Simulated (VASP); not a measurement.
Input of a VASP 6.6.1 run:

The input INCAR:

```
SYSTEM = AlInAs2
ALGO = Normal
EDIFF = 1E-7
EDIFFG = -0.01
ENCUT = 600
GGA = PE
IBRION = 2
ISIF = 3
ISMEAR = 0
LASPH = .True.
LCHARG = .False.
LREAL = .False.
LWAVE = .False.
NELM = 100
NSW = 65
PREC = Accurate
SIGMA = 0.1
```

File KPOINTS:

```
k-points
0
Gamma
  8 8 6
  0 0 0
```

The input POSCAR:

```
AlInAs2
1.0
    4.2129453106      0.0000000000      0.0000000000
    0.0000000000      4.2129453106      0.0000000000
    0.0000000000      0.0000000000      5.9580043958
Al In As
1 1 2
Direct
    0.0000000000      0.0000000000      0.0000000000
    0.5000000000      0.5000000000      0.5000000000
    0.0000000000      0.5000000000      0.2500000000
    0.5000000000      0.0000000000      0.7500000000
```

Potentials or basis: VASP PAW PBE potentials, release 64 (Al, In_d, As).

The run is started by

```sh
$ cat potpaw_PBE.64/Al/POTCAR potpaw_PBE.64/In_d/POTCAR potpaw_PBE.64/As/POTCAR > POTCAR
$ mpirun -np 1 vasp_std > vasp.out
```

(1) Predict the relaxed cell.

(2) Predict the band gap on the k mesh.

(3) What does it give for the relaxed volume?

Answers

(1) a = 4.208 Å, b = 4.208 Å, c = 5.957 Å, α = 90.00°, β = 90.00°, γ = 90.00°.

(2) 0.47 eV, direct.

(3) 26.36 Å³/atom.

Caveat: spin-orbit coupling is left out, which moves the levels of the heavy elements.

Cost: the PBE cell relaxation behind this (4 atoms in its input) took 6.1 min of wall time on one MPI rank of Intel Xeon Platinum 8488C (Sapphire Rapids). The host was shared with other jobs.
